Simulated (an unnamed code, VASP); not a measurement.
# One calculation of MoSeS, two programs

Contents of INCAR:

```
SYSTEM = MoSeS
  PREC = Accurate
  ENCUT = 400
  EDIFF = 1E-6
  ISMEAR = 0
  SIGMA = 0.04
  LREAL = .FALSE.
  LASPH = .TRUE.
  NELM = 120
  ALGO = Normal
  ISIF = 2
  LWAVE = .FALSE.
  LCHARG = .FALSE.
  LDIPOL = .TRUE.
  IDIPOL = 3
  DIPOL = 0.5 0.5 0.619
  GGA = CA
  NBANDS = 20
  GGA_COMPAT = .FALSE.
  NELMDL = -8
```

Contents of KPOINTS:

```
regular mesh
0
G
  12 12 1
  0 0 0
```

POSCAR

```
MoSeS
1.0
    3.2273992513      0.0000000000      0.0000000000
   -1.6136996256      2.7950097398      0.0000000000
    0.0000000000      0.0000000000     24.3200000000
S Mo Se
1 1 1
Direct
    0.0000000000      0.0000000000      0.5545381543
    0.3333333333      0.6666666667      0.6161669657
    0.0000000000      0.0000000000      0.6850832410
```

Input for the unnamed code:

```yaml
crystal:
  lattice:
    - [3.2273992513, 0.0, 0.0]
    - [-1.6136996256, 2.7950097398, 0.0]
    - [0.0, 0.0, 24.32]
  atoms:
    - { symbol: S, position: [0.0, 0.0, 0.5545381543] }
    - { symbol: Mo, position: [0.3333333333, 0.6666666667, 0.6161669657] }
    - { symbol: Se, position: [0.0, 0.0, 0.685083241] }
basis:
  ecutwfc: 420
kpoints:
  mp_grid: { grid: [12, 12, 1] }
hamiltonian:
  xc: lda
scf:
  occupations: { method: gaussian, width: 0.04 }
  n_extra_bands: 7
  max_iter: 160
output:
  forces: true
  eigenvalues: true
  write_density: true
  write_potential: true
  elf: true
  volumetric_format: npy
efield:
  axis: 3
  dipole_correction: true
```

Alike in both runs: task single point; functional LDA; k mesh 12 × 12 × 1; occupations gaussian, width 0.04 eV; no spin polarisation.

|  | VASP | unnamed code |
| --- | --- | --- |
| version | VASP 6.6.1 | unnamed code |
| potentials or method | VASP PAW LDA potentials, release 64 (S, Mo_sv, Se), cutoff 400 eV | scalar-relativistic, plane waves, PAW |
| valence electrons in the cell | 26 | 36 |

|  | VASP | unnamed code | unnamed code less VASP |
| --- | --- | --- | --- |
| gap on the k mesh at the Fermi level (eV) | 1.50 | 1.49 | -0.008 |
| least direct gap on the mesh (eV) | 1.59 | 1.59 | -0.004 |
| rms of the force components (eV/Å) | 0.034 | 0.041 | +0.0074 |

LDA's correlation is that of Perdew and Zunger in VASP and of Perdew and Wang (1992) in the unnamed code. Atom by atom the forces differ by 0.032 eV/Å (rms over components). VASP's potentials hold 26 valence electrons a cell and the unnamed code's 36, so a difference there can come from the potentials and not from the codes. The unnamed code's warnings: xc potential rough in thin density.

Run times:

|  | unnamed code | VASP |
| --- | --- | --- |
| wall time | 13 s | not given |
| run on | 2 threads | 1 core |
| processor | Arm Neoverse N1 | Intel Xeon Platinum 8488C (Sapphire Rapids) |
| launch command | `dft run input.yaml --threads 2 --pin off --max-ram 5120MiB --backend cpu --events-out ev --progress --plain --runs-dir out` | `mpirun -np 1 vasp_std > vasp.out` |

Each run was timed once on a host shared with other jobs, which can slow it. A time includes anything else that the run computed. The unnamed code was a development build. These times show the scale of the cost.
